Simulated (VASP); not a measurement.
GePt2:

```
CELL_PARAMETERS angstrom
6.74399 0.00000 0.00000
-3.37199 5.84046 0.00000
0.00000 0.00000 3.54096
ATOMIC_POSITIONS crystal
Ge 0.66667 0.33333 0.00000
Ge 0.33333 0.66667 0.00000
Ge 0.00000 0.00000 0.50000
Pt 0.62181 0.00000 0.50000
Pt 0.37819 0.37819 0.50000
Pt 0.00000 0.62181 0.50000
Pt 0.00000 0.28307 0.00000
Pt 0.71693 0.71693 0.00000
Pt 0.28307 0.00000 0.00000
```

```yaml
Program: VASP 6.6.1
Task: relaxation of cell and atoms
Functional: PBEsol
Potentials_or_basis: VASP PAW PBE potentials, release 64 (Ge_d, Pt)
Cutoff: 620 eV
k_mesh: 6 × 6 × 10
Occupations: gaussian, width 0.1 eV
Spin: no spin polarisation
```

At the start: pressure -3.3 GPa; volume 15.50 Å³/atom.

Task: Where does the relaxation end?

Result: Over 16 steps the energy falls by 3.6 meV/atom and the volume is 15.22 Å³/atom (-1.8 %); space group P-62m (No. 189, to 0.1 Å) before and after.

Step by step:
```csv
step,energy change (eV),largest force (eV/Å),pressure (GPa),volume (Å³)
1,0.0000,0.0189,-3.33,139.47
2,0.0693,0.1448,7.53,133.07
3,-0.0237,0.0616,0.06,137.27
4,-0.0281,0.0330,0.03,137.16
5,-0.0301,0.0568,0.01,137.04
6,-0.0303,0.0783,0.00,136.99
7,-0.0312,0.0369,0.00,136.97
8,-0.0313,0.0292,0.00,136.96
9,-0.0313,0.0341,0.02,136.95
10,-0.0316,0.0310,-0.05,136.99
11,-0.0321,0.0220,-0.23,137.10
12,-0.0319,0.0145,-0.57,137.32
13,-0.0322,0.0151,-0.35,137.18
14,-0.0322,0.0137,-0.28,137.16
15,-0.0324,0.0098,-0.21,137.10
16,-0.0326,0.0048,0.01,136.97
```

Final structure:
```
Ge Pt
1.0
     6.76564    0.00000    0.00000
    -3.38282    5.85921    0.00000
     0.00000    0.00000    3.45522
Ge Pt
3 6
Direct
  0.66667 0.33333 0.00000
  0.33333 0.66667 0.00000
  0.00000 0.00000 0.50000
  0.62295 0.00000 0.50000
  0.37705 0.37705 0.50000
  0.00000 0.62295 0.50000
  0.00000 0.28495 0.00000
  0.71505 0.71505 0.00000
  0.28495 0.00000 0.00000
```

Caveat: the PAW data sets were made with another functional, which shifts forces and pressure a little.

The PBEsol cell relaxation behind this (9 atoms in its input) needed 13 min on 8 MPI ranks of Intel Xeon Platinum 8375C (Ice Lake). Launch command: `mpirun -np 8 vasp_std > vasp.out`. The host was shared with other jobs, which can slow a run.
